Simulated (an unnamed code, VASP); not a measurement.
Two plane-wave programs on Zr2Si

```
CELL_PARAMETERS angstrom
0.00000 3.26245 3.26245
3.26245 0.00000 3.26245
3.26245 3.26245 0.00000
ATOMIC_POSITIONS crystal
Zr 0.00000 0.00000 0.00000
Zr 0.75000 0.75000 0.75000
Si 0.25000 0.25000 0.25000
```

Alike in both runs: functional PBE; k mesh 6 × 6 × 6; occupations gaussian, width 0.1 eV; no spin polarisation.

The unnamed code relaxed the structure, and its values are those at the end. VASP's run is a single point on that final structure, the one shown.

|  | VASP | unnamed code |
| --- | --- | --- |
| version | VASP 6.6.1 | unnamed code |
| potentials or method | VASP PAW PBE potentials, release 64 (Zr_sv, Si), cutoff 520 eV | scalar-relativistic, plane waves, PAW |
| valence electrons in the cell | 28 | 28 |

|  | VASP | unnamed code | unnamed code less VASP |
| --- | --- | --- | --- |
| gap on the k mesh at the Fermi level (eV) | none | none | - |
| pressure (GPa) | 0.0 | 0.0 | -0.03 |

A gap of «none» marks a metal or a gap that the smearing closes. With one functional, cell and mesh, what is left measures potentials, basis and numerics.

Cost of the runs:

|  | unnamed code | VASP |
| --- | --- | --- |
| wall time | 17 s | not given |
| run on | 1 thread | 1 core |
| processor | Intel Xeon Platinum 8488C (Sapphire Rapids) | Intel Xeon 8259CL |
| launch command | `dft run input.yaml --threads 1 --pin off --max-ram 2560MiB --backend cpu --events-out ev --progress --plain --runs-dir out` | `mpirun -np 1 vasp_std > vasp.out` |

Each time is that of a single run on a shared host, so it is rough. The unnamed code's time covers its whole relaxation, of 7 steps. The unnamed code was a development build. These times show the scale of the cost.
